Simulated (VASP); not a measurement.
Write the native input for VASP 6.6.1 that does the following.

| Item | Value |
| --- | --- |
| Task | single point |
| Functional | PBE |
| Potentials or basis | VASP PAW PBE potentials, release 64 (Ca_sv, B) |
| Cutoff | 520 eV |
| k mesh | 12 × 12 × 8 |
| Occupations | gaussian, width 0.15 eV |
| Spin | no spin polarisation |
| Dipole correction | no |
| Further INCAR settings | ALGO = Normal; EDIFF = 1e-06; NBANDS = 15 |

The structure of CaB2 lies in POSCAR:

```
CaB2
1.0
    3.2191851560      0.0000000000      0.0000000000
   -1.6095925780      2.7878961246      0.0000000000
    0.0000000000      0.0000000000      4.0715212130
Ca B
1 2
Direct
   -0.0027738857      0.0144308546     -0.0139177796
    0.3169179721      0.6502827030      0.5102078412
    0.6858559136      0.3352864424      0.5037099384
```

This cell differs from its parent crystal: atoms moved at random.

These files were run (other wordings do the same):

INCAR

```
PREC = Accurate ; ENCUT = 520
EDIFF = 1E-6 ; ISMEAR = 0
SIGMA = 0.15 ; LREAL = False
LASPH = True ; NELM = 80
ALGO = Normal ; ISIF = 2
LWAVE = False ; LCHARG = False
GGA = PE ; NBANDS = 15
```

KPOINTS

```
regular mesh
0
Gamma
  12 12 8
```

Potentials or basis: VASP PAW PBE potentials, release 64 (Ca_sv, B).

Launch:

```bash
$ cat potpaw_PBE.64/Ca_sv/POTCAR potpaw_PBE.64/B/POTCAR > POTCAR
$ mpirun -np 1 vasp_std > vasp.out
```

It gave:

- Pressure: 1.3 GPa
- Largest force: 0.713 eV/Å
- Band gap on the k mesh: zero (bands 8 and 9 overlap by 2.20 eV)

Caveat: the cell differs from its parent crystal (atoms moved at random).

Run time: 6.5 min on 1 thread of Oxide Virtual Turin-like Processor (shared host), peak memory 0.38 GiB.
